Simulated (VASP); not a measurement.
# SnO2 (Cm) in VASP: single point with PBE

Aim: the single point of SnO2 with PBE.

Everything below comes from runs of VASP 6.6.1. Logs are shortened: lines on timing, memory, paths and dates and some standing lists are left out, and cuts for length are marked.

## (1) The cell of the first run

The structure is monoclinic, space group Cm (No. 8). Conventional cell: a = 11.126 Å, b = 4.053 Å, c = 4.053 Å, α = 90.00°, β = 111.36°, γ = 90.00°. Sn (site symmetry m) has 6 O at 2.09 to 2.37 Å within 2.8 Å. Sn (site symmetry m) has 6 O at 1.62 to 2.10 Å within 2.2 Å. O (site symmetry m) has 1 Sn at 1.62 Å within 2.2 Å. Within 2.8 Å of O (site symmetry m) lie 3 Sn at 2.09 to 2.10 Å and 2 O at 2.34 Å. O (site symmetry m) has 3 Sn at 2.09 to 2.10 Å and 2 O at 2.58 Å within 2.8 Å. O (site symmetry m) has 3 Sn at 2.09 to 2.10 Å and 3 O at 2.47 to 2.58 Å within 2.8 Å.

## (2) Single point, PBE (atom 3 (O) moved by -0.587 Å along [0 1 0] and +0.587 Å along [0 0 1])

INCAR

```
SYSTEM = SnO2
PREC = Accurate
ENCUT = 520
EDIFF = 1E-6
ISMEAR = 0
SIGMA = 0.05
LREAL = .FALSE.
LASPH = .TRUE.
NELM = 80
ALGO = Normal
ISIF = 2
LWAVE = .FALSE.
LCHARG = .FALSE.
GGA = PE
NBANDS = 35
```

KPOINTS

```
regular mesh
0
G
  10 10 10
  0 0 0
```

POSCAR

```
SnO2
1.0
   -2.0262505044      2.0262505044      5.1806864801
    2.0262505044     -2.0262505044      5.1806864801
    2.0262505044      2.0262505044     -5.1806864801
Sn O
2 4
Direct
    0.7500000000      0.2500000000      0.5000000000
    0.0000000000      0.0000000000      0.0000000000
    0.7094470195      0.8542218139     -0.1447747943
    0.9524019562      0.4524019562      0.5000000000
    0.2024019562      0.2024019562      0.0000000000
    0.5475980438      0.0475980438      0.5000000000
```

Potentials or basis: VASP PAW PBE potentials, release 64 (Sn_d, O).

On the command line:

```sh
$ cat potpaw_PBE.64/Sn_d/POTCAR potpaw_PBE.64/O/POTCAR > POTCAR
$ mpirun -np 1 vasp_std > vasp.out
```

OUTCAR:

```text
SYSTEM = SnO2
   PREC = Accurate
   ENCUT = 520
   EDIFF = 1E-6
   ISMEAR = 0
   LREAL = .FALSE.
   LASPH = .TRUE.
   NELM = 80
   ISIF = 2
   GGA = PE

 ion  position               nearest neighbor table
   1  0.750  0.250  0.500-   5 2.09   5 2.09   6 2.10   4 2.10   3 2.37   3 2.37   2 3.29   2 3.29
                             2 3.29   2 3.29
   2  0.000  0.000  0.000-   3 1.62   6 2.09   4 2.09   6 2.09   4 2.09   5 2.10   1 3.29   1 3.29
                             1 3.29   1 3.29
   3  0.709  0.854  0.855-   2 1.62   1 2.37   1 2.37
   4  0.952  0.452  0.500-   2 2.09   2 2.09   1 2.10
   5  0.202  0.202  0.000-   1 2.09   1 2.09   2 2.10
   6  0.548  0.048  0.500-   2 2.09   2 2.09   1 2.10

  LATTYP: Found a body centered tetragonal cell.
 ALAT       =     4.0525010088
 C/A-ratio  =     2.5567847948

  Lattice vectors:

 A1 = (  -2.0262505044,   2.0262505044,   5.1806864801)
 A2 = (   2.0262505044,  -2.0262505044,   5.1806864801)
 A3 = (   2.0262505044,   2.0262505044,  -5.1806864801)

Analysis of symmetry for initial positions (statically):
=====================================================================
 Subroutine PRICEL returns:
 Original cell was already a primitive cell.

 Routine SETGRP: Setting up the symmetry group for a
 body centered tetragonal supercell.

 Subroutine GETGRP returns: Found  2 space group operations
 (whereof  2 operations were pure point group operations)
 out of a pool of 16 trial point group operations.

The static configuration has the point symmetry C_1h.

Analysis of symmetry for dynamics (positions and initial velocities):
=====================================================================
 Subroutine PRICEL returns:
 Original cell was already a primitive cell.

 Routine SETGRP: Setting up the symmetry group for a
 body centered tetragonal supercell.

 Subroutine GETGRP returns: Found  2 space group operations
 (whereof  2 operations were pure point group operations)
 out of a pool of 16 trial point group operations.

The dynamic configuration has the point symmetry C_1h.

 Subroutine INISYM returns: Found  2 space group operations
 (whereof  2 operations are pure point group operations),
 and found     1 'primitive' translations

----------------------------------------------------------------------------------------

                                     Primitive cell

  volume of cell :      85.0812

  direct lattice vectors                    reciprocal lattice vectors
    -2.026250504  2.026250504  5.180686480     0.000000000  0.246761197  0.096512306
     2.026250504 -2.026250504  5.180686480     0.246761197  0.000000000  0.096512306
     2.026250504  2.026250504 -5.180686480     0.246761197  0.246761197  0.000000000

  length of vectors
     5.920379601  5.920379601  5.920379601     0.264963608  0.264963608  0.348973032

  position of ions in fractional coordinates (direct lattice)
     0.750000000  0.250000000  0.500000000
     0.000000000  0.000000000  0.000000000
     0.709447019  0.854221814  0.855225206
     0.952401956  0.452401956  0.500000000
     0.202401956  0.202401956  0.000000000
     0.547598044  0.047598044  0.500000000

  ion indices of the primitive-cell ions
   primitive index   ion index
                 1           1
                 2           2
                 3           3
                 4           4
                 5           5
                 6           6

----------------------------------------------------------------------------------------

 KPOINTS: regular mesh

Automatic generation of k-mesh.
 Grid dimensions read from file:
 generate k-points for:   10   10   10

 Generating k-lattice:

  Cartesian coordinates                     Fractional coordinates (reciprocal lattice)
     0.000000000  0.024676120  0.009651231     0.100000000  0.000000000 -0.000000000
     0.024676120  0.000000000  0.009651231     0.000000000  0.100000000 -0.000000000
     0.024676120  0.024676120  0.000000000     0.000000000  0.000000000  0.100000000

  Length of vectors
     0.026496361  0.026496361  0.034897303

  Shift w.r.t. Gamma in fractional coordinates (k-lattice)
     0.000000000  0.000000000  0.000000000

 Subroutine IBZKPT returns following result:
 ===========================================

 Found    282 irreducible k-points:

 Following reciprocal coordinates:
            Coordinates               Weight
  0.000000  0.000000  0.000000      1.000000
  0.100000 -0.000000  0.000000      2.000000
 -0.000000  0.100000  0.000000      4.000000
 -0.000000  0.100000 -0.100000      2.000000
  0.200000 -0.000000  0.000000      2.000000
 -0.000000  0.200000  0.000000      4.000000
[... 16 lines left out ...]
  0.300000  0.100000  0.000000      4.000000
 -0.000000  0.400000 -0.100000      4.000000
 [... further k-points ...]
   k-points           NKPTS =    282   k-points in BZ     NKDIM =    282   number of bands    NBANDS=     35
   number of dos      NEDOS =    301   number of ions     NIONS =      6
   total plane-waves  NPLWV = 110592
   dimension x,y,z NGX =    48 NGY =   48 NGZ =   48
   dimension x,y,z NGXF=    96 NGYF=   96 NGZF=   96
   ions per type =               2   4
   NGX,Y,Z   is equivalent  to a cutoff of  13.48, 13.48, 13.48 a.u.
   NGXF,Y,Z  is equivalent  to a cutoff of  26.96, 26.96, 26.96 a.u.
 SYSTEM =  SnO2
   PREC   = accura    normal or accurate (medium, high low for compatibility)
   ISTART =      0    job   : 0-new  1-cont  2-samecut
   ICHARG =      2    charge: 1-file 2-atom 10-const
   ISPIN  =      1    spin polarized calculation?
   LNONCOLLINEAR =      F non collinear calculations
   LSORBIT =      F    spin-orbit coupling
   LASPH  =      T    aspherical Exc in radial PAW
   ENCUT  =  520.0 eV  38.22 Ry    6.18 a.u.  11.01 11.01 11.01*2*pi/ulx,y,z
   NELM   =     80;   NELMIN=  2; NELMDL= -5     # of ELM steps
   EDIFF  = 0.1E-05   stopping-criterion for ELM
   LREAL  =      F    real-space projection
   EDIFFG = 0.1E-04   stopping-criterion for IOM
   NSW    =      0    number of steps for IOM
   IBRION =     -1    ionic relax: 0-MD 1-quasi-New 2-CG
   NFREE  =      0    steps in history (QN), initial steepest desc. (CG)
   ISIF   =      2    stress and relaxation
   ISYM   =      2    0-nonsym 1-usesym 2-fastsym
   POTIM  = 0.5000    time-step for ionic-motion
   TEBEG  =    0.0;   TEEND  =   0.0 temperature during run
   PSTRESS=    0.0 pullay stress
   NELECT =      52.0000    total number of electrons
   NUPDOWN=      -1.0000    fix difference up-down
   EMIN   =  10.00;   EMAX   =-10.00  energy-range for DOS
   EFERMI =   0.00;   METHOD = LEGACY
   ISMEAR =     0;   SIGMA  =   0.05  broadening in eV -4-tet -1-fermi 0-gaus
   EFERMI_NEDOS =   21; number of points for ismear=-14 and -15
   IALGO  =     38    algorithm
   IMIX   =      4    mixing-type and parameters
     AMIX     =   0.40;   BMIX     =  1.00
     AMIX_MAG =   1.60;   BMIX_MAG =  1.00
  volume/ion in A,a.u.               =      14.18        95.69
  Fermi-wavevector in a.u.,A,eV,Ry     =   1.389307  2.625409 26.261594  1.930173
  Thomas-Fermi vector in A             =   2.513350
   LORBIT       =      0    0 simple, 1 ext, 2 COOP (PROOUT), +10 PAW based schemes
   GGA     = PE    functional components
   LHFCALC =     F    Hartree Fock is set to
   AEXX    =    0.0000 exact exchange contribution
   IVDW    =     0    specifies the selected vdW correction
   LEPSILON=     F    determine dielectric tensor
   LRPA    =     F    only Hartree local field effects (RPA)
 non-spin polarized calculation
 Gauss-broadening in eV      SIGMA  =   0.05
  energy-cutoff  :      520.00
  volume of cell :       85.08
 maximum number of plane-waves:      2310
 NGX is ok and might be reduce to    48

 number of electron      52.0000001 magnetization

 Free energy of the ion-electron system (eV)
  ---------------------------------------------------
  ext. energy  EPLUGINS =         0.00000000
  ---------------------------------------------------
  free energy    TOTEN  =       -32.71405861 eV

  energy without entropy =      -32.71405861  energy(sigma->0) =      -32.71405861

 E-fermi :   4.6069     XC(G=0): -10.0670

 val. band max:        4.3664013749   @ k =  -0.3000   0.4000   0.3000
 cond. band min:       4.9312533549   @ k =   0.0000   0.0000   0.0000
 fundamental gap:      0.5648519799
 Fermi energy:         4.6069175177

 k-point     1 :       0.0000    0.0000    0.0000
  band No.  band energies     occupation
      1     -17.5744      2.00000
      2     -16.8691      2.00000
      3     -16.6362      2.00000
      4     -16.3725      2.00000
      5     -16.3458      2.00000
      6     -16.2478      2.00000
[... 27 lines left out ...]
     34      15.7246      0.00000
     35      16.2819      0.00000

 k-point     2 :       0.1000   -0.0000    0.0000
  band No.  band energies     occupation
      1     -17.5764      2.00000
      2     -16.8391      2.00000
      3     -16.6334      2.00000
      4     -16.3737      2.00000
      5     -16.3461      2.00000
      6     -16.2503      2.00000
[... 27 lines left out ...]
     34      15.5596      0.00000
     35      16.2892      0.00000

 k-point     3 :      -0.0000    0.1000    0.0000
  band No.  band energies     occupation
      1     -17.5776      2.00000
      2     -16.8641      2.00000
      3     -16.6378      2.00000
      4     -16.3731      2.00000
      5     -16.3426      2.00000
      6     -16.2478      2.00000
[... 27 lines left out ...]
     34      15.6603      0.00000
     35      16.3684      0.00000
[... 723 lines left out ...]
 k-point    23 :       0.3000    0.1000    0.0000
  band No.  band energies     occupation
      1     -17.5931      2.00000
      2     -16.6571      2.00000
      3     -16.5963      2.00000
      4     -16.3816      2.00000
      5     -16.3458      2.00000
      6     -16.2752      2.00000
[... 27 lines left out ...]
     34      15.2940      0.00000
     35      15.8781      0.00000

 k-point    24 :      -0.0000    0.4000   -0.1000
  band No.  band energies     occupation
      1     -17.5989      2.00000
      2     -16.8024      2.00000
      3     -16.6488      2.00000
      4     -16.3781      2.00000
      5     -16.3237      2.00000
      6     -16.2545      2.00000
[... 27 lines left out ...]
     34      15.5352      0.00000
     35      16.5244      0.00000

 [... further k-points ...]
[... 5 lines left out ...]
  --------------------------------------------------------------------------------------
  -------------------------------------------------------------------------------------
  Total        4.0869323      5.2342411     22.8891700      0.0000000     10.1417272      0.0000000
  in kB       76.9616647     98.5668169    431.0295587      0.0000000    190.9804581      0.0000000
  external PRESSURE =     202.1860135 kB  Pullay stress =       0.0000000 kB

 VOLUME and BASIS-vectors are now :
 -----------------------------------------------------------------------------
  energy-cutoff  :      520.00
  volume of cell :       85.08
      direct lattice vectors                 reciprocal lattice vectors
    -2.026250504  2.026250504  5.180686480     0.000000000  0.246761197  0.096512306
     2.026250504 -2.026250504  5.180686480     0.246761197  0.000000000  0.096512306
     2.026250504  2.026250504 -5.180686480     0.246761197  0.246761197  0.000000000

 POSITION                                       TOTAL-FORCE (eV/Angst)
 -----------------------------------------------------------------------------------
      0.00000      2.02625      2.59034         0.000000     -1.107417      1.864960
      0.00000      0.00000      0.00000         0.000000      5.737526     14.420909
      2.02625      1.43955      3.67022        -0.000000     -4.348182    -19.233642
      0.00000      2.02625      4.68751         0.000000      1.154156      0.765657
      0.00000      0.00000      2.09716         0.000000     -0.665182      0.259192
      0.00000      2.02625      0.49318         0.000000     -0.770901      1.922925
 -----------------------------------------------------------------------------------
    total drift:                               -0.000001      0.000032      0.000023

  FREE ENERGIE OF THE ION-ELECTRON SYSTEM (eV)
  ---------------------------------------------------
  free  energy   TOTEN  =       -32.7140586083 eV

  energy  without entropy=      -32.7140586083  energy(sigma->0) =      -32.71405861
```

Wall time 25 min (1 thread of Intel Xeon Platinum 8488C (Sapphire Rapids), shared host); peak memory 0.79 GiB.

Results:

```
Free energy            : -32.7141 eV
Pressure               : 20.2 GPa
Largest force          : 19.719 eV/Å
Band gap on the k mesh : 0.56 eV (least direct gap 1.13 eV)
```

Forces in eV/Å, atoms in the order of the input:
```
Sn    0.000  -1.107   1.865
Sn    0.000   5.738  14.421
O     0.000  -4.348 -19.234
O     0.000   1.154   0.766
O     0.000  -0.665   0.259
O     0.000  -0.771   1.923
```

Stress tensor (GPa, compression positive):
```
 7.70  0.00  0.00
 0.00  9.86 19.10
 0.00 19.10 43.10
```

Levels at points of the mesh, in eV from the valence-band top:
```tsv
k point	band 22	band 23	band 24	band 25	band 26	band 27	band 28	band 29	band 30	band 31
(0.00, 0.00, 0.00)	-1.91	-1.11	-1.06	-0.61	-0.57	0.56	5.10	7.16	8.01	8.27
(0.50, 0.00, 0.00)	-1.48	-1.24	-1.07	-0.89	-0.79	3.35	6.13	6.29	6.82	7.78
(0.00, 0.50, 0.00)	-1.81	-1.48	-1.17	-0.51	-0.26	2.37	5.16	5.46	8.04	8.23
(0.00, 0.50, 0.50)	-1.70	-1.51	-0.94	-0.89	-0.76	3.53	5.91	6.00	7.16	7.45
(0.50, 0.50, 0.00)	-1.54	-1.13	-1.04	-0.52	-0.24	3.98	4.60	6.78	7.61	7.95
(0.50, 0.50, 0.50)	-2.06	-1.53	-1.40	-0.72	-0.67	2.70	4.71	6.61	7.02	7.06
```

Caveat: the cell differs from its parent crystal (atom 3 (O) moved by -0.587 Å along [0 1 0] and +0.587 Å along [0 0 1]); the stress differs along the axes, from 8 to 43 GPa; semilocal functionals underestimate gaps, and a narrow one can read as zero; spin-orbit coupling is left out, which moves the levels of the heavy elements; forces of over 1 eV/Å act on the atoms, so gaps and moduli don't describe the material at rest. A k mesh can miss the band edges.
